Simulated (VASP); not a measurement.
# Si4Ge2Ir (P3m1) in VASP: single point with PBE

Aim: the single point of Si4Ge2Ir with PBE.

All numbers are computed with VASP 6.6.1; they aren't measurements. Logs are shortened: lines on timing, memory, paths and dates and some standing lists are left out, and cuts for length are marked.

## 1. The cell of the first run

It takes space group P3m1 (No. 156, trigonal). Conventional cell: a = 3.936 Å, b = 3.936 Å, c = 10.517 Å, α = 90.00°, β = 90.00°, γ = 120.00°. Within 3.0 Å of Si (site symmetry 3m) lie 3 Ir at 2.27 Å. Si (site symmetry 3m) has 4 Ge at 2.41 to 2.53 Å and 3 Si at 3.29 Å within 3.3 Å. Si (site symmetry 3m) has 1 Ir at 2.36 Å and 3 Ge at 2.61 Å within 3.1 Å. Within 3.2 Å of Si (site symmetry 3m) lie 1 Ir at 2.45 Å and 3 Ge at 2.45 Å. Within 3.3 Å of Ge (site symmetry 3m) lie 6 Si at 2.53 to 2.61 Å. Ge (site symmetry 3m) has 4 Si at 2.41 to 2.45 Å within 3.2 Å. Within 3.0 Å of Ir (site symmetry 3m) lie 5 Si at 2.27 to 2.45 Å.

The cell was generated, and may not be a known phase.

## 2. Single point, PBE

INCAR

```
SYSTEM = Si4Ge2Ir
  PREC = Accurate
  ENCUT = 500
  EDIFF = 1E-6
  ISMEAR = 0
  SIGMA = 0.2
  LREAL = .False.
  LASPH = .True.
  NELM = 120
  ALGO = Normal
  ISIF = 2
  LWAVE = .False.
  LCHARG = .False.
  GGA = PE
  NBANDS = 36
  GGA_COMPAT = .False.
```

KPOINTS

```
Automatic mesh
0
Gamma
  5 5 2
  0 0 0
```

POSCAR

```
Si4Ge2Ir
1.0
    3.9357739909      0.0000000032      0.0000000000
   -1.9678869983      3.4084802580      0.0000000000
    0.0000000000      0.0000000000     10.5167511429
Si Ge Ir
4 2 1
Direct
    0.3333333333      0.6666666667      0.7310727991
    0.3333333333      0.6666666667      0.2832015847
    0.0000000000      0.0000000000      0.5099703809
    0.0000000000      0.0000000000      0.9671882136
    0.6666666667      0.3333333333      0.3881146484
    0.3333333333      0.6666666667      0.0538628747
    0.0000000000      0.0000000000      0.7345895586
```

Potentials or basis: VASP PAW PBE potentials, release 64 (Si, Ge_d, Ir).

Command:

```
> cat potpaw_PBE.64/Si/POTCAR potpaw_PBE.64/Ge_d/POTCAR potpaw_PBE.64/Ir/POTCAR > POTCAR
> mpirun -np 1 vasp_std > vasp.out
```

OUTCAR:

```text
SYSTEM = Si4Ge2Ir
   PREC = Accurate
   ENCUT = 500
   EDIFF = 1E-6
   ISMEAR = 0
   LREAL = .False.
   LASPH = .True.
   NELM = 120
   ISIF = 2
   GGA = PE

 ion  position               nearest neighbor table
   1  0.333  0.667  0.731-   7 2.27   7 2.27   7 2.27
   2  0.333  0.667  0.283-   6 2.41   5 2.53   5 2.53   5 2.53
   3  0.000  0.000  0.510-   7 2.36   5 2.61   5 2.61   5 2.61
   4  0.000  0.000  0.967-   7 2.45   6 2.45   6 2.45   6 2.45
   5  0.667  0.333  0.388-   2 2.53   2 2.53   2 2.53   3 2.61   3 2.61   3 2.61
   6  0.333  0.667  0.054-   2 2.41   4 2.45   4 2.45   4 2.45
   7  0.000  0.000  0.735-   1 2.27   1 2.27   1 2.27   3 2.36   4 2.45

  LATTYP: Found a hexagonal cell.
 ALAT       =     3.9357739909
 C/A-ratio  =     2.6720922409

  Lattice vectors:

 A1 = (   3.9357739909,   0.0000000032,   0.0000000000)
 A2 = (  -1.9678869983,   3.4084802580,   0.0000000000)
 A3 = (   0.0000000000,   0.0000000000,  10.5167511429)

Analysis of symmetry for initial positions (statically):
=====================================================================
 Subroutine PRICEL returns:
 Original cell was already a primitive cell.

 Routine SETGRP: Setting up the symmetry group for a
 hexagonal supercell.

 Subroutine GETGRP returns: Found  6 space group operations
 (whereof  6 operations were pure point group operations)
 out of a pool of 24 trial point group operations.

The static configuration has the point symmetry C_3v.

Analysis of symmetry for dynamics (positions and initial velocities):
=====================================================================
 Subroutine PRICEL returns:
 Original cell was already a primitive cell.

 Routine SETGRP: Setting up the symmetry group for a
 hexagonal supercell.

 Subroutine GETGRP returns: Found  6 space group operations
 (whereof  6 operations were pure point group operations)
 out of a pool of 24 trial point group operations.

The dynamic configuration has the point symmetry C_3v.

 Subroutine INISYM returns: Found  6 space group operations
 (whereof  6 operations are pure point group operations),
 and found     1 'primitive' translations

----------------------------------------------------------------------------------------

[... 87 lines left out ...]
   EDIFF  = 0.1E-05   stopping-criterion for ELM
   LREAL  =      F    real-space projection
   EDIFFG = 0.1E-04   stopping-criterion for IOM
   NSW    =      0    number of steps for IOM
   IBRION =     -1    ionic relax: 0-MD 1-quasi-New 2-CG
   NFREE  =      0    steps in history (QN), initial steepest desc. (CG)
   ISIF   =      2    stress and relaxation
   ISYM   =      2    0-nonsym 1-usesym 2-fastsym
   POTIM  = 0.5000    time-step for ionic-motion
   TEBEG  =    0.0;   TEEND  =   0.0 temperature during run
   PSTRESS=    0.0 pullay stress
   NELECT =      53.0000    total number of electrons
   NUPDOWN=      -1.0000    fix difference up-down
   EMIN   =  10.00;   EMAX   =-10.00  energy-range for DOS
   EFERMI =   0.00;   METHOD = LEGACY
   ISMEAR =     0;   SIGMA  =   0.20  broadening in eV -4-tet -1-fermi 0-gaus
   EFERMI_NEDOS =   21; number of points for ismear=-14 and -15
   IALGO  =     38    algorithm
   IMIX   =      4    mixing-type and parameters
     AMIX     =   0.40;   BMIX     =  1.00
     AMIX_MAG =   1.60;   BMIX_MAG =  1.00
  volume/ion in A,a.u.               =      20.15       136.01
  Fermi-wavevector in a.u.,A,eV,Ry     =   1.181252  2.232243 18.984980  1.395357
  Thomas-Fermi vector in A             =   2.317529
   LORBIT       =      0    0 simple, 1 ext, 2 COOP (PROOUT), +10 PAW based schemes
   GGA     = PE    functional components
   LHFCALC =     F    Hartree Fock is set to
   AEXX    =    0.0000 exact exchange contribution
   IVDW    =     0    specifies the selected vdW correction
   LEPSILON=     F    determine dielectric tensor
   LRPA    =     F    only Hartree local field effects (RPA)
 non-spin polarized calculation
 Gauss-broadening in eV      SIGMA  =   0.20
  energy-cutoff  :      500.00
  volume of cell :      141.08
 maximum number of plane-waves:      3596
 NGX is ok and might be reduce to    30

 number of electron      53.0000010 magnetization

 Free energy of the ion-electron system (eV)
  ---------------------------------------------------
  ext. energy  EPLUGINS =         0.00000000
  ---------------------------------------------------
  free energy    TOTEN  =       -38.90962423 eV

  energy without entropy =      -38.87323153  energy(sigma->0) =      -38.89142788

 E-fermi :   5.7474     XC(G=0): -10.0903

 val. band max:        5.7413720164   @ k =   0.0000   0.0000   0.5000
 cond. band min:       5.7899010538   @ k =   0.2000   0.2000   0.5000
 fundamental gap:      0.0485290374
 Fermi energy:         5.7474115584

 k-point     1 :       0.0000    0.0000    0.0000
  band No.  band energies     occupation
      1     -18.5880      2.00000
      2     -18.5880      2.00000
      3     -18.5533      2.00000
      4     -18.5533      2.00000
      5     -18.5483      2.00000
      6     -18.3422      2.00000
[... 379 lines left out ...]
     35      11.0712      0.00000
     36      11.7207      0.00000

------------------------ aborting loop because EDIFF is reached ----------------------------------------

  FORCE on cell =-STRESS in cart. coord.  units (eV):
  Direction    XX          YY          ZZ          XY          YZ          ZX
  --------------------------------------------------------------------------------------
  -------------------------------------------------------------------------------------
  Total        0.5679654      0.5679654      0.0749605     -0.0000000     -0.0000000      0.0000000
  in kB        6.4500036      6.4500036      0.8512767     -0.0000000     -0.0000000      0.0000000
  external PRESSURE =       4.5837613 kB  Pullay stress =       0.0000000 kB

 VOLUME and BASIS-vectors are now :
 -----------------------------------------------------------------------------
  energy-cutoff  :      500.00
  volume of cell :      141.08
      direct lattice vectors                 reciprocal lattice vectors
     3.935773991  0.000000003  0.000000000     0.254079630  0.146692943  0.000000000
    -1.967886998  3.408480258  0.000000000    -0.000000000  0.293385886  0.000000000
     0.000000000  0.000000000 10.516751143     0.000000000  0.000000000  0.095086399

 POSITION                                       TOTAL-FORCE (eV/Angst)
 -----------------------------------------------------------------------------------
     -0.00000      2.27232      7.68851         0.000000      0.000000      0.009613
     -0.00000      2.27232      2.97836         0.000000     -0.000000      0.015327
      0.00000      0.00000      5.36323        -0.000000      0.000000     -0.029956
      0.00000      0.00000     10.17168        -0.000000      0.000000      0.001702
      1.96789      1.13616      4.08171        -0.000000      0.000000     -0.011261
     -0.00000      2.27232      0.56646         0.000000      0.000000      0.009046
      0.00000      0.00000      7.72550         0.000000      0.000000      0.005529
 -----------------------------------------------------------------------------------
    total drift:                               -0.000000      0.000000      0.000343

  FREE ENERGIE OF THE ION-ELECTRON SYSTEM (eV)
  ---------------------------------------------------
  free  energy   TOTEN  =       -38.9096242290 eV

  energy  without entropy=      -38.8732315303  energy(sigma->0) =      -38.89142788
```

stdout:

```text
POSCAR found type information on POSCAR SiGeIr
 POSCAR found :  3 types and       7 ions
 scaLAPACK will be used
 LDA part: xc-table for (Slater+PW92), standard interpolation
 POSCAR, INCAR and KPOINTS ok, starting setup
 FFT: planning ... GRIDC
 FFT: planning ... GRID_SOFT
 FFT: planning ... GRID
 WAVECAR not read
 entering main loop
```

Run time: 63 s. Hardware: 1 thread of Intel Xeon (Emerald Rapids), shared host; peak memory 0.27 GiB.

What came out:

| Item | Value |
| --- | --- |
| Free energy | -38.9096 eV |
| Pressure | 0.5 GPa |
| Largest force | 0.030 eV/Å |
| Band gap on the k mesh | zero (an odd number of electrons rules out a gap without spin polarisation) |

Forces in eV/Å, atoms in the order of the input:
```
Si   0.000  0.000  0.010
Si   0.000  0.000  0.015
Si   0.000  0.000 -0.030
Si   0.000  0.000  0.002
Ge   0.000  0.000 -0.011
Ge   0.000  0.000  0.009
Ir   0.000  0.000  0.006
```

Caveat: the k points lie up to 0.37 Å⁻¹ apart, too coarse for converged energies and pressures of a metal; spin-orbit coupling is left out, which moves the levels of the heavy elements; an odd number of electrons without spin polarisation forces a metal; a magnetic or distorted state may lie lower.

The gap in the log of VASP goes by the Fermi energy; the results here count the filled bands.